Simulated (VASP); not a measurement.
Write the native input for VASP 6.6.1 that does the following.

```yaml
Task: single point
Functional: r2SCAN
Potentials_or_basis: VASP PAW PBE potentials, release 64 (N)
Cutoff: 660 eV
k_mesh: 16 × 16 × 16
Occupations: fermi-dirac, width 0.05 eV
Spin: no spin polarisation
Dipole_correction: no
Further_INCAR_settings: ALGO = Normal; EDIFF = 1e-06; NBANDS = 8
```

N:

```xyz
1
Lattice="-1.2185 1.2185 1.2185 1.2185 -1.2185 1.2185 1.2185 1.2185 -1.2185" Properties=species:S:1:pos:R:3 pbc="T T T"
N     0.0000    0.0000    0.0000
```

The input as run:

POSCAR

```
N
1.0
   -1.2185169242      1.2185169242      1.2185169242
    1.2185169242     -1.2185169242      1.2185169242
    1.2185169242      1.2185169242     -1.2185169242
N
1
Direct
    0.0000000000      0.0000000000      0.0000000000
```

INCAR.step1

```
  PREC = Accurate
  ENCUT = 660
  ISMEAR = -1
  SIGMA = 0.05
  LREAL = False
  LASPH = True
  NELM = 120
  NBANDS = 8
  GGA = PE
  ALGO = Normal
  EDIFF = 1E-5
  LWAVE = True
  LCHARG = False
  GGA_COMPAT = False
```

INCAR.step2

```
  PREC = Accurate
  ENCUT = 660
  EDIFF = 1E-6
  ISMEAR = -1
  SIGMA = 0.05
  LREAL = False
  LASPH = True
  NELM = 120
  ALGO = Normal
  ISIF = 2
  LWAVE = False
  LCHARG = True
  METAGGA = R2SCAN
  LMIXTAU = True
  LELF = True
  LVHAR = True
  NBANDS = 8
  ISTART = 1
  GGA_COMPAT = False
```

KPOINTS

```
regular mesh
0
Gamma
  16 16 16
```

Potentials or basis: VASP PAW PBE potentials, release 64 (N).

Launch:

```console
$ cat potpaw_PBE.64/N/POTCAR > POTCAR
$ cp INCAR.step1 INCAR
$ mpirun -np 1 vasp_std > vasp.out
$ cp INCAR.step2 INCAR
$ mpirun -np 1 vasp_std > vasp.out
```

It gave:

- Pressure: -2.9 GPa

Caveat: the PAW data sets were made with another functional, which shifts forces and pressure a little.

Run time: 53 s on 1 thread of Intel Xeon 8259CL, with other jobs on the host, peak memory 0.12 GiB.
